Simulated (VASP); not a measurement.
The system is PbF2.

```
Pb F
1.0
     0.00000    2.98113    2.98113
     2.98113    0.00000    2.98113
     2.98113    2.98113    0.00000
Pb F
1 2
Cartesian
  0.0000 0.0000 0.0000
  1.4906 1.4906 1.4906
  4.4717 4.4717 4.4717
```

```yaml
Program: VASP 6.6.1
Task: relaxation of cell and atoms
Functional: PBE
Dispersion: D4
Potentials_or_basis: VASP PAW PBE potentials, release 64 (Pb_d, F)
Cutoff: 600 eV
k_mesh: 6 × 6 × 6
Occupations: fermi-dirac, width 0.02 eV
Spin: no spin polarisation
```

At the start: pressure 3.4 GPa; volume 17.66 Å³/atom.

Where does the relaxation end?

Over 5 steps the energy falls by 2.5 meV/atom and the volume is 17.91 Å³/atom (+1.4 %); space group Fm-3m (No. 225, to 0.1 Å) before and after.

The path:
```tsv
step	energy change (eV)	largest force (eV/Å)	pressure (GPa)	volume (Å³)
1	0.0000	0.0000	3.38	52.99
2	0.0218	0.0000	-3.49	55.90
3	-0.0073	0.0000	-0.31	53.82
4	-0.0074	0.0000	-0.07	53.75
5	-0.0074	0.0000	0.00	53.73
```

Final structure:
```
Pb F
1.0
     0.00000    2.99500    2.99500
     2.99500    0.00000    2.99500
     2.99500    2.99500    0.00000
Pb F
1 2
Direct
  0.00000 0.00000 0.00000
  0.25000 0.25000 0.25000
  0.75000 0.75000 0.75000
```

Time and hardware: the PBE+D4 cell relaxation behind this (3 atoms in its input) took 70 s on one MPI rank of AMD EPYC 7R13 (Zen 3). Command: `mpirun -np 1 vasp_std > vasp.out`. The host was shared with other jobs.
